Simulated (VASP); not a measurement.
Here is a VASP 6.6.1 calculation.

File INCAR:

```
SYSTEM = Sr
  ALGO = Normal
  EDIFF = 1E-6
  ENCUT = 500
  GGA = PS
  GGA_COMPAT = .False.
  ISIF = 2
  ISMEAR = 0
  LASPH = .True.
  LCHARG = .False.
  LREAL = .False.
  LWAVE = .False.
  NBANDS = 11
  NELM = 120
  PREC = Accurate
  SIGMA = 0.1
```

File KPOINTS:

```
k-points
0
Gamma
  6 6 6
  0 0 0
```

File POSCAR:

```
Sr
1.0
   -2.4350000000      2.4350000000      2.4350000000
    2.4350000000     -2.4350000000      2.4350000000
    2.4350000000      2.4350000000     -2.4350000000
Sr
1
Direct
    0.0000000000      0.0000000000      0.0000000000
```

Potentials or basis: VASP PAW PBE potentials, release 64 (Sr_sv).

Run with:

```bash
$ cat potpaw_PBE.64/Sr_sv/POTCAR > POTCAR
$ mpirun -np 1 vasp_std > vasp.out
```

(1) What does it give for the band gap on the k mesh?

(2) What does it give for the pressure?

## Answers

(1) zero (bands 5 and 6 overlap by 0.26 eV).

(2) -1.3 GPa.

Caveat: the PAW data sets were made with another functional, which shifts forces and pressure a little.

Cost: the PBEsol single point behind this took 9.7 s of wall time on one MPI rank of Intel Xeon (Emerald Rapids). The host was shared with other jobs, which can slow a run.
